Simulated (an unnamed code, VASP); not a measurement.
**BiTe: VASP beside the unnamed code**

Contents of INCAR:

```
SYSTEM = BiTe
ALGO     = Normal         ! electronic algorithm
EDIFF    = 1E-6           ! SCF threshold, eV
ENCUT    = 520            ! plane-wave cutoff, eV
GGA      = PE             ! functional
ISIF     = 2              ! what is computed and relaxed
ISMEAR   = 0              ! smearing method
LASPH    = .TRUE.         ! aspherical terms in the spheres
LCHARG   = .TRUE.         ! write CHGCAR
LELF     = .TRUE.         ! ELF
LREAL    = .FALSE.        ! projectors in reciprocal space
LVHAR    = .TRUE.       
LWAVE    = .FALSE.        ! write WAVECAR
NBANDS   = 18             ! bands
NELM     = 80             ! most SCF steps
PREC     = Accurate       ! precision mode
SIGMA    = 0.15           ! smearing width, eV
```

KPOINTS

```
k-points
0
G
  14 14 14
  0 0 0
```

POSCAR

```
BiTe
1.0
    0.0000000000      3.3261743429      3.0600803955
    3.3261743429      0.0000000000      3.0600803955
    3.3261743429      3.3261743429      0.0000000000
Bi Te
1 1
Direct
    0.0000000000      0.0000000000      0.0000000000
    0.5000000000      0.5000000000      0.5000000000
```

Input for the unnamed code:

```yaml
crystal:
  lattice:
    - [0.0, 3.3261743429, 3.0600803955]
    - [3.3261743429, 0.0, 3.0600803955]
    - [3.3261743429, 3.3261743429, 0.0]
  atoms:
    - { symbol: Bi, position: [0.0, 0.0, 0.0] }
    - { symbol: Te, position: [0.5, 0.5, 0.5] }
basis:
  ecutwfc: 420
kpoints:
  mp_grid: { grid: [14, 14, 14] }
hamiltonian:
  xc: pbe
scf:
  occupations: { method: gaussian, width: 0.15 }
output:
  forces: true
  stress: true
  eigenvalues: true
```

Alike in both runs: task single point; functional PBE; k mesh 14 × 14 × 14; occupations gaussian, width 0.15 eV; no spin polarisation.

|  | VASP | unnamed code |
| --- | --- | --- |
| version | VASP 6.6.1 | unnamed code |
| potentials or method | VASP PAW PBE potentials, release 64 (Bi_d, Te) | scalar-relativistic, plane waves, PAW |
| plane-wave cutoff (eV) | 520 | 420 |
| valence electrons in the cell | 21 | 31 |

```tsv
	VASP	unnamed code	unnamed code less VASP
gap on the k mesh at the Fermi level (eV)	none	none	-
pressure (GPa)	1.4	1.5	+0.09
traceless stress, the component that is largest in VASP (GPa)	5.36	5.38	+0.012
```

A gap of «none» marks a metal or a gap that the smearing closes. The functional is the same, so the differences come from potentials, cutoffs and numerics. VASP's potentials hold 21 valence electrons a cell and the unnamed code's 31, so a difference there can come from the potentials and not from the codes.

Neither program's run includes spin-orbit coupling.

Cost of the runs:

|  | VASP | unnamed code |
| --- | --- | --- |
| wall time | not given | 14 s |
| run on | 1 core | 1 thread |
| processor | AMD EPYC 9R45 (Zen 5) | Intel Xeon Platinum 8259CL (Skylake/Cascade Lake) |
| launch command | `mpirun -np 1 vasp_std > vasp.out` | `dft run input.yaml --threads 1 --pin off --max-ram 2560MiB --backend cpu --events-out ev --progress --plain --runs-dir out` |

Each time is that of a single run on a host shared with other jobs, which can slow it. A time includes anything else that the run computed. The unnamed code was a development build. These times show the scale of the cost.
